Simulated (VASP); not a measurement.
# Al3SiNO (P2/m) in VASP: relaxation of cell and atoms with PBE

Aim: the relaxation of cell and atoms of Al3SiNO with PBE.

Program: VASP 6.6.1. These are calculated values, not measurements. Logs are shortened: lines on timing, memory, paths and dates and some standing lists are left out, and cuts for length are marked.

### Step 1. The cell of the first run

It takes space group P2/m (No. 10, monoclinic). Conventional cell: a = 5.431 Å, b = 2.742 Å, c = 6.857 Å, α = 90.00°, β = 111.63°, γ = 90.00°. Al (site symmetry m) has 1 O at 1.69 Å and 2 N at 1.88 Å within 2.2 Å. Al (site symmetry 2/m) has 2 Si at 2.72 Å and 6 Al at 2.74 to 2.94 Å and 2 N at 3.43 Å within 3.6 Å. Si (site symmetry 2/m) has 2 Al at 2.72 Å and 2 Si at 2.74 Å and 2 N at 3.50 Å and 4 O at 3.69 Å within 3.7 Å. Within 2.5 Å of N (site symmetry 2/m) lie 4 Al at 1.88 Å. Within 2.2 Å of O (site symmetry 2/m) lie 2 Al at 1.69 Å.

The cell was generated, and may not be a known phase.

### Step 2. Relaxation of cell and atoms, PBE

Input file INCAR:

```
ALGO = Normal
EDIFF = 1E-7
EDIFFG = -0.04
ENCUT = 1340
GGA = PE
GGA_COMPAT = False
IBRION = 2
ISIF = 3
ISMEAR = 0
LASPH = True
LCHARG = False
LREAL = False
LWAVE = False
NELM = 120
NELMIN = 4
NSW = 90
PREC = Accurate
SIGMA = 0.1
```

Input file KPOINTS:

```
k-points
0
Gamma
  4 6 4
```

Input file POSCAR:

```
Al3SiNO
1.0
    5.4308005303      0.0000000000      0.0000000000
    0.0000000000      2.7416775962      0.0000000000
   -2.5278997325      0.0000000000      6.3736864304
Al Si N O
3 1 1 1
Direct
    0.6659769185      0.0000000000      0.9071010358
    0.3340230815      0.0000000000      0.0928989642
    0.5000000000      0.5000000000      0.5000000000
    0.0000000000      0.5000000000      0.5000000000
    0.5000000000      0.5000000000      0.0000000000
    0.0000000000      0.0000000000      0.0000000000
```

Potentials or basis: VASP PAW PBE potentials, release 64 (Al, Si, N_h, O_h).

Run with:

```sh
> cat potpaw_PBE.64/Al/POTCAR potpaw_PBE.64/Si/POTCAR potpaw_PBE.64/N_h/POTCAR potpaw_PBE.64/O_h/POTCAR > POTCAR
> mpirun -np 1 vasp_std > vasp.out
```

OUTCAR:

```text
EDIFF = 1E-7
   EDIFFG = -0.04
   ENCUT = 1340
   GGA = PE
   IBRION = 2
   ISIF = 3
   ISMEAR = 0
   LASPH = True
   LREAL = False
   NELM = 120
   NELMIN = 4
   NSW = 90
   PREC = Accurate

 ion  position               nearest neighbor table
   1  0.666  0.000  0.907-   6 1.69   5 1.88   5 1.88   2 2.56   3 2.94   3 2.94
   2  0.334  0.000  0.093-   6 1.69   5 1.88   5 1.88   1 2.56   3 2.94   3 2.94
   3  0.500  0.500  0.500-   4 2.72   4 2.72   1 2.94   1 2.94   2 2.94   2 2.94
   4  0.000  0.500  0.500-   3 2.72   3 2.72
   5  0.500  0.500  0.000-   1 1.88   2 1.88   1 1.88   2 1.88
   6  0.000  0.000  0.000-   1 1.69   2 1.69

  LATTYP: Found a simple monoclinic cell.
 ALAT       =     5.4308005303
 B/A-ratio  =     0.5048385741
 C/A-ratio  =     1.2625554741
 COS(beta)  =    -0.3686765569

  Lattice vectors:

 A1 = (   5.4308005303,   0.0000000000,   0.0000000000)
 A2 = (   0.0000000000,   2.7416775962,   0.0000000000)
 A3 = (  -2.5278997325,   0.0000000000,   6.3736864304)

Analysis of symmetry for initial positions (statically):
=====================================================================
 Subroutine PRICEL returns:
 Original cell was already a primitive cell.

 Routine SETGRP: Setting up the symmetry group for a
 simple monoclinic supercell.

 Subroutine GETGRP returns: Found  4 space group operations
 (whereof  4 operations were pure point group operations)
 out of a pool of  4 trial point group operations.

The static configuration has the point symmetry C_2h.

Analysis of symmetry for dynamics (positions and initial velocities):
=====================================================================
 Subroutine PRICEL returns:
 Original cell was already a primitive cell.

 Routine SETGRP: Setting up the symmetry group for a
 simple monoclinic supercell.

 Subroutine GETGRP returns: Found  4 space group operations
 (whereof  4 operations were pure point group operations)
 out of a pool of  4 trial point group operations.

The dynamic configuration has the point symmetry C_2h.

 Subroutine INISYM returns: Found  4 space group operations
 (whereof  4 operations are pure point group operations),
 and found     1 'primitive' translations

----------------------------------------------------------------------------------------

                                     Primitive cell

  volume of cell :      94.9010

  direct lattice vectors                    reciprocal lattice vectors
     5.430800530  0.000000000  0.000000000     0.184134916  0.000000000  0.073030672
     0.000000000  2.741677596  0.000000000     0.000000000  0.364740187  0.000000000
[... 113 lines left out ...]
     AMIX_MAG =   1.60;   BMIX_MAG =  1.00
  volume/ion in A,a.u.               =      15.82       106.74
  Fermi-wavevector in a.u.,A,eV,Ry     =   1.035273  1.956383 14.582594  1.071790
  Thomas-Fermi vector in A             =   2.169608
   LORBIT       =      0    0 simple, 1 ext, 2 COOP (PROOUT), +10 PAW based schemes
   GGA     = PE    functional components
   LHFCALC =     F    Hartree Fock is set to
   AEXX    =    0.0000 exact exchange contribution
   IVDW    =     0    specifies the selected vdW correction
   LEPSILON=     F    determine dielectric tensor
   LRPA    =     F    only Hartree local field effects (RPA)
 conjugate gradient relaxation of ions
 non-spin polarized calculation
 Gauss-broadening in eV      SIGMA  =   0.10
  energy-cutoff  :     1340.00
  volume of cell :       94.90
 maximum number of plane-waves:     10626
 NGX is ok and might be reduce to    70

--------------------------------------- Ionic step        1  -------------------------------------------

 number of electron      24.0000000 magnetization

 Free energy of the ion-electron system (eV)
  ---------------------------------------------------
  ext. energy  EPLUGINS =         0.00000000
  ---------------------------------------------------
  free energy    TOTEN  =       -33.40197090 eV

  energy without entropy =      -33.38993899  energy(sigma->0) =      -33.39595495

------------------------ aborting loop because EDIFF is reached ----------------------------------------

  FORCE on cell =-STRESS in cart. coord.  units (eV):
  Direction    XX          YY          ZZ          XY          YZ          ZX
  --------------------------------------------------------------------------------------
  -------------------------------------------------------------------------------------
  Total       -2.5649756      4.1522539     -0.3588238      0.0000000      0.0000000     -0.2320226
  in kB      -43.3034889     70.1008933     -6.0578837      0.0000000      0.0000000     -3.9171484
  external PRESSURE =       6.9131736 kB  Pullay stress =       0.0000000 kB
[... 101 lines left out ...]
  FREE ENERGIE OF THE ION-ELECTRON SYSTEM (eV)
  ---------------------------------------------------
  free  energy   TOTEN  =       -33.4760835499 eV

  energy  without entropy=      -33.4682845900  energy(sigma->0) =      -33.47218407

 E-fermi :   6.6465     XC(G=0): -10.0264

 val. band max:        6.6245778225   @ k =   0.5000   0.3333  -0.0000
 cond. band min:       6.6546569586   @ k =   0.0000   0.5000   0.0000
 fundamental gap:      0.0300791361
 Fermi energy:         6.6464909576

 k-point     1 :       0.0000    0.0000    0.0000
  band No.  band energies     occupation
      1     -12.5438      2.00000
      2      -9.7449      2.00000
      3      -2.8722      2.00000
      4      -2.1539      2.00000
      5       0.1889      2.00000
      6       1.4136      2.00000
[... 435 lines left out ...]
      5      -0.0624      2.00000
      6       0.7214      2.00000
[... 8 lines left out ...]
     15       8.6626      0.00000
     16      10.5065      0.00000

 [... further k-points ...]

[... ionic steps 4 to 47 ...]

--------------------------------------- Ionic step       48  -------------------------------------------

 number of electron      24.0000000 magnetization

------------------------ aborting loop because EDIFF is reached ----------------------------------------
[... 75 lines left out ...]
--------------------------------------- Ionic step       50  -------------------------------------------

 number of electron      24.0000000 magnetization

 Free energy of the ion-electron system (eV)
  ---------------------------------------------------
  ext. energy  EPLUGINS =         0.00000000
  ---------------------------------------------------
  free energy    TOTEN  =       -33.67525455 eV

  energy without entropy =      -33.66641666  energy(sigma->0) =      -33.67083560

 E-fermi :   6.4977     XC(G=0):  -9.9576

 val. band max:        6.4856994663   @ k =  -0.2500   0.0000   0.2500
 cond. band min:       6.5012951343   @ k =   0.0000   0.5000   0.5000
 fundamental gap:      0.0155956680
 Fermi energy:         6.4976553736

 k-point     1 :       0.0000    0.0000    0.0000
  band No.  band energies     occupation
      1     -12.5858      2.00000
      2      -9.7364      2.00000
      3      -3.2809      2.00000
      4      -2.2499      2.00000
      5       0.1761      2.00000
      6       1.4670      2.00000
[... 480 lines left out ...]
  FREE ENERGIE OF THE ION-ELECTRON SYSTEM (eV)
  ---------------------------------------------------
  free  energy   TOTEN  =       -33.6752545513 eV

  energy  without entropy=      -33.6664166562  energy(sigma->0) =      -33.67083560

 reached required accuracy - stopping structural energy minimisation
```

OSZICAR:

```text
N       E                     dE             d eps       ncg     rms          rms(c)
DAV:   1     0.158911094821E+03    0.15891E+03   -0.17276E+04  1280   0.270E+03
DAV:   2    -0.906591329580E+01   -0.16798E+03   -0.16328E+03  1808   0.276E+02
DAV:   3    -0.385997538200E+02   -0.29534E+02   -0.29253E+02  1608   0.114E+02
[... 519 lines left out ...]
DAV:   4    -0.336752590638E+02    0.41957E-04   -0.33415E-04  1840   0.135E-01    0.200E-02
DAV:   5    -0.336752537023E+02    0.53615E-05   -0.36445E-05  1584   0.532E-02    0.921E-03
DAV:   6    -0.336752546616E+02   -0.95935E-06   -0.15425E-05  1888   0.290E-02    0.623E-03
DAV:   7    -0.336752544691E+02    0.19256E-06   -0.36084E-06  1824   0.146E-02    0.228E-03
DAV:   8    -0.336752545513E+02   -0.82229E-07   -0.36206E-07  1400   0.541E-03
  50 F= -.33675255E+02 E0= -.33670836E+02  d E =-.320682E-02
```

Wall time 2.1 h (1 thread of AMD EPYC 7R13 (Zen 3), shared host); peak memory 0.71 GiB.

Results:

| Property | Result |
| --- | --- |
| Free energy | -33.6753 eV |
| Relaxed volume | 14.64 Å³/atom |
| Relaxed cell | a = 5.348 Å, b = 2.811 Å, c = 7.748 Å, α = 90.00°, β = 131.07°, γ = 90.00° |
| Space group after relaxing (to 0.1 Å) | P2/m (No. 10) |
| Energy gained by relaxing | 45.5 meV/atom |
| Ionic steps | 50 |
| Pressure after relaxing | 0.1 GPa |
| Largest force after relaxing | 0.027 eV/Å |
| Band gap on the k mesh | zero (bands 12 and 13 overlap by 1.34 eV) |

Forces on the atoms (eV/Å):
```
Al   0.027  0.000 -0.001
Al  -0.027  0.000  0.001
Al   0.000  0.000  0.000
Si   0.000  0.000  0.000
N    0.000  0.000  0.000
O    0.000  0.000  0.000
```

Stress tensor (GPa, compression positive):
```
-0.33  0.00 -0.26
 0.00  0.11  0.00
-0.26  0.00  0.41
```

The path:
```tsv
step	energy change (eV)	largest force (eV/Å)	pressure (GPa)	volume (Å³)
1	0.0000	0.1236	0.69	94.90
3	-0.0741	0.6018	0.40	95.57
5	-0.0843	0.2768	-0.57	95.97
7	-0.0976	0.1376	-0.35	94.95
9	-0.1003	0.0123	0.52	94.04
11	-0.1086	0.0380	0.57	93.69
13	-0.1551	0.1470	0.63	91.90
15	0.0042	0.2718	4.23	80.96
17	-0.1985	0.3312	2.53	84.54
19	-0.2209	0.3499	2.26	85.55
21	-0.2291	0.2680	1.65	86.13
23	-0.2325	0.1900	1.07	86.34
25	-0.2460	0.1389	-0.07	87.62
27	-0.2484	0.0735	-0.28	87.91
29	-0.2520	0.0055	0.12	87.72
31	-0.2537	0.1099	0.18	87.77
33	-0.2545	0.2867	-1.05	88.98
35	-0.2574	0.1787	-0.51	88.44
37	-0.2613	0.1272	-0.14	88.57
39	-0.2626	0.0871	0.01	88.60
41	-0.2646	0.0619	0.12	88.58
43	-0.2663	0.0727	-0.47	88.77
45	-0.2679	0.0768	-0.29	88.49
47	-0.2688	0.1021	-0.07	88.24
49	-0.2711	0.0665	0.34	87.76
50	-0.2733	0.0268	0.07	87.82
```

Final structure:
```cif
data_structure
_symmetry_space_group_name_H-M 'P 1'
_symmetry_Int_Tables_number 1
_cell_length_a 5.3485
_cell_length_b 2.8110
_cell_length_c 7.7479
_cell_angle_alpha 90.000
_cell_angle_beta 131.071
_cell_angle_gamma 90.000
_cell_volume 87.82
loop_
_atom_site_label
_atom_site_type_symbol
_atom_site_fract_x
_atom_site_fract_y
_atom_site_fract_z
_atom_site_occupancy
Al1 Al 0.59908 0.00000 0.88764 1
Al2 Al 0.40092 0.00000 0.11236 1
Al3 Al 0.50000 0.50000 0.50000 1
Si1 Si 0.00000 0.50000 0.50000 1
N1 N 0.50000 0.50000 0.00000 1
O1 O 0.00000 0.00000 0.00000 1
```

Caveat: the k points lie up to 0.37 Å⁻¹ apart in the final cell, too coarse for converged energies and pressures of a metal.
